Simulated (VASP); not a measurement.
A run of VASP 6.6.1 is set up as follows.

Contents of INCAR:

```
PREC = Accurate
ENCUT = 520
EDIFF = 1E-7
ISMEAR = 0
SIGMA = 0.15
LREAL = F
LASPH = T
NELM = 80
ALGO = Normal
ISIF = 2
LWAVE = F
LCHARG = F
GGA = PE
NBANDS = 16
```

KPOINTS

```
Automatic mesh
0
Gamma
  18 18 6
```

Contents of POSCAR:

```
C
1.0
    1.2332770792     -2.1360444277      0.0000000000
    1.2332770792      2.1360444277      0.0000000000
    0.0000000000      0.0000000000      8.7070252276
C
4
Direct
    0.0833328828      0.9166671172      0.7306891959
    0.5833328828      0.4166671172      0.2693108041
    0.9166671172      0.0833328828      0.2693108041
    0.4166671172      0.5833328828      0.7306891959
```

Potentials or basis: VASP PAW PBE potentials, release 64 (C).

Run with:

```bash
$ cat potpaw_PBE.64/C/POTCAR > POTCAR
$ mpirun -np 1 vasp_std > vasp.out
```

Question: Predict the pressure.

Answer: 0.4 GPa.

Question: What does it give for the largest force?

Answer: 0.005 eV/Å.

Stress tensor (GPa, compression positive):
```
0.54 0.00 0.00
0.00 0.53 0.00
0.00 0.00 0.02
```

Caveat: this functional lacks dispersion, which binds layers or chains, so the pressure and a relaxed spacing across them are unreliable.

The PBE single point behind this (4 atoms in its input) took 2.2 min of wall time on one MPI rank of AMD EPYC 9R45 (Zen 5). The host was shared with other jobs, which can slow a run.
